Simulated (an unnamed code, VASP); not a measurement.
# BiB: VASP beside the unnamed code

The input INCAR:

```
SYSTEM = BiB
  PREC = Accurate
  ENCUT = 600
  EDIFF = 1E-6
  ISMEAR = -1
  SIGMA = 0.05
  LREAL = .FALSE.
  LASPH = .TRUE.
  NELM = 60
  ALGO = Normal
  ISIF = 3
  LWAVE = .FALSE.
  LCHARG = .FALSE.
  GGA = PE
  IBRION = 2
  NSW = 60
  EDIFFG = -0.005
```

File KPOINTS:

```
Automatic mesh
0
G
  13 13 13
  0 0 0
```

The input POSCAR:

```
BiB
1.0
    3.1309361496      0.0000000000      0.0000000000
    0.0000000000      3.1309361496      0.0000000000
    0.0000000000      0.0000000000      3.1309361496
B Bi
1 1
Direct
    0.0000000000      0.0000000000      0.0000000000
    0.5000000000      0.5000000000      0.5000000000
```

Input for the unnamed code:

```yaml
crystal:
  lattice:
    - [3.1309361496, 0.0, 0.0]
    - [0.0, 3.1309361496, 0.0]
    - [0.0, 0.0, 3.1309361496]
  atoms:
    - { symbol: B, position: [0.0, 0.0, 0.0] }
    - { symbol: Bi, position: [0.5, 0.5, 0.5] }
kpoints:
  mp_grid: { grid: [13, 13, 13] }
scf:
  occupations: { method: fermi_dirac, width: 0.05 }
hamiltonian:
  xc: pbe
  pseudopotentials: { kind: paw }
output:
  forces: true
  stress: true
relax:
  f_tol: 0.005
  max_steps: 40
  cell: {}
```

Alike in both runs: task relaxation of cell and atoms; functional PBE; k mesh 13 × 13 × 13; occupations fermi-dirac, width 0.05 eV; no spin polarisation.

|  | VASP | unnamed code |
| --- | --- | --- |
| version | VASP 6.6.1 | unnamed code |
| potentials or method | VASP PAW PBE potentials, release 64 (B, Bi_d) | PAW with the unnamed code's default frozen-core files, scalar-relativistic |
| plane-wave cutoff (eV) | 600 | 420 |
| valence electrons in the cell | 18 | 18 |

|  | VASP | unnamed code | unnamed code less VASP |
| --- | --- | --- | --- |
| relaxed volume (Å³/atom) | 19.01 | 19.01 | -0.005 |
| relaxed cell length with the largest relative difference (Å) | 3.363 | 3.362 | -0.0003 |

Neither program's run includes spin-orbit coupling. Noted on VASP's run: the volume moved by over 15 %; too few bands were computed for a metal, which touches its energy and stress.

Time and hardware:

|  | VASP | unnamed code |
| --- | --- | --- |
| wall time | not given | 19 s |
| run on | 1 core | 1 thread |
| processor | Intel Xeon Platinum 8375C (Ice Lake) | Arm Neoverse V1 |
| launch command | `mpirun -np 1 vasp_std > vasp.out` | `dft run input.yaml --threads 1 --pin off --max-ram 2048MiB --backend cpu --events-out ev --progress --plain --runs-dir out` |

Each run was timed once on a host shared with other jobs, which can slow it. The unnamed code's time covers its whole relaxation, of 7 steps. The unnamed code was a development build.
